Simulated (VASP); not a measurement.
A run of VASP 6.6.1 is set up as follows.

The input INCAR:

```
ALGO = Normal
EDIFF = 1E-6
ENCUT = 520
GGA = PE
ISIF = 2
ISMEAR = -1
LASPH = T
LCHARG = F
LREAL = F
LWAVE = F
NBANDS = 30
NELM = 80
PREC = Accurate
SIGMA = 0.02
```

The input KPOINTS:

```
k-points
0
Gamma
  4 4 4
```

The input POSCAR:

```
CsPbI2Br
1.0
    6.3905788231      0.0000000000      0.0000000000
    0.0000000000      6.3905788231      0.0000000000
    0.0000000000      0.0000000000      5.9242421599
Cs Pb I Br
1 1 2 1
Direct
    0.5000000000      0.5000000000      0.5000000000
    0.0000000000      0.0000000000      0.0000000000
    0.0000000000      0.5000000000      0.0000000000
    0.5000000000      0.0000000000      0.0000000000
    0.0000000000      0.0000000000      0.5000000000
```

Potentials or basis: VASP PAW PBE potentials, release 64 (Cs_sv, Pb_d, I, Br).

Launch:

```sh
$ cat potpaw_PBE.64/Cs_sv/POTCAR potpaw_PBE.64/Pb_d/POTCAR potpaw_PBE.64/I/POTCAR potpaw_PBE.64/Br/POTCAR > POTCAR
$ mpirun -np 1 vasp_std > vasp.out
```

Question: Estimate the band gap on the k mesh.

Answer: 1.44 eV.

Question: Predict the pressure.

Answer: 0.4 GPa.

Stress tensor (GPa, compression positive):
```
0.30 0.00 0.00
0.00 0.30 0.00
0.00 0.00 0.51
```

Caveat: the cell differs from its parent crystal (biaxial xy strain +0.4%); spin-orbit coupling is left out, which moves the levels of the heavy elements. A k mesh can miss the band edges.

The PBE single point behind this (5 atoms in its input) needed 1.7 min on one MPI rank of Intel Xeon Platinum 8259CL (Skylake/Cascade Lake). The host was shared with other jobs.
